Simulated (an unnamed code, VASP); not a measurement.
## FePt3: VASP beside the unnamed code

```
Fe Pt
1.0
     4.44192    0.00000    0.00000
    -2.22096    3.84682    0.00000
     0.00000    0.00000    4.47131
Fe Pt
1 3
Cartesian
  0.0000 0.0000 0.0000
  0.0000 0.0000 2.2357
  0.0000 2.5645 0.0000
  2.2210 1.2823 0.0000
```

Alike in both runs: functional PBE; k mesh 12 × 12 × 10; occupations gaussian, width 0.1 eV; no spin polarisation.

The unnamed code relaxed the structure, and its values are those at the end. VASP's run is a single point on that final structure, the one shown.

|  | VASP | unnamed code |
| --- | --- | --- |
| version | VASP 6.6.1 | unnamed code |
| potentials or method | VASP PAW PBE potentials, release 64 (Fe, Pt) | scalar-relativistic, plane waves, PAW |
| plane-wave cutoff (eV) | 600 | 420 |
| valence electrons in the cell | 38 | 70 |

The unnamed code gave:

| Property | Result |
| --- | --- |
| gap on the k mesh at the Fermi level (eV) | none |
| pressure (GPa) | 0.0 |

Task: Estimate VASP's values.

Result: gap on the k mesh at the Fermi level (eV): none; pressure (GPa): -0.4.

A gap of «none» marks a metal or a gap that the smearing closes. The functional is the same, so the differences come from potentials, cutoffs and numerics. VASP's potentials hold 38 valence electrons a cell and the unnamed code's 70, so a difference there can come from the potentials and not from the codes.

Spin-orbit coupling is off throughout.

Time and hardware:

|  | VASP | unnamed code |
| --- | --- | --- |
| wall time | not given | 35 s |
| run on | 1 core | 1 thread |
| processor | Intel Xeon 6975P-C (Granite Rapids) | Intel Xeon 6975P-C (Granite Rapids) |
| launch command | `mpirun -np 1 vasp_std > vasp.out` | `dft run input.yaml --threads 1 --pin off --max-ram 2560MiB --backend cpu --events-out ev --progress --plain --runs-dir out` |

Each run was timed once on a shared host, so it is rough. The unnamed code's time covers its whole relaxation, of 4 steps. The unnamed code was a development build.
